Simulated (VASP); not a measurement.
The system is CdSiN2.

```
CELL_PARAMETERS angstrom
3.11732 0.00000 0.00000
-1.55866 2.69968 0.00000
0.00000 0.00000 5.68714
ATOMIC_POSITIONS crystal
Cd 0.33333 0.66667 0.01120
Si 0.66667 0.33333 0.52256
N 0.33333 0.66667 0.40950
N 0.66667 0.33333 0.80675
```

This cell differs from its parent crystal: uniaxial z strain -1.0%.

Base run:

```yaml
Program: VASP 6.6.1
Functional: PBE
Potentials_or_basis: VASP PAW PBE potentials, release 64 (Cd, Si, N)
Cutoff: 600 eV
k_mesh: 12 × 12 × 4
Occupations: fermi-dirac, width 0.02 eV
Spin: no spin polarisation
```

Its results: band gap on the k mesh zero (filled and empty bands touch); pressure 7.5 GPa; largest force 0.330 eV/Å.

**Question.** The run is repeated on the same cell with these changes: functional from PBE to r2SCAN; cutoff from 600 eV to 660 eV. What comes out?

**Answer.** Band gap on the k mesh zero (filled and empty bands touch); pressure 3.3 GPa; largest force 0.181 eV/Å.

Caveats: the cell stands under pressure; semilocal functionals underestimate gaps, and a narrow one can read as zero; the PAW data sets were made with another functional, which shifts forces and pressure a little (at least some runs).

Wall time of the runs with 4 atoms in the input: PBE single point, 2.2 min; r2SCAN single point, 10 min. They ran on one MPI rank of Intel Xeon 8259CL. Launch command: `mpirun -np 1 vasp_std > vasp.out`. The times give a sense of scale, and aren't a controlled comparison. The hosts were shared, so the times are rough.
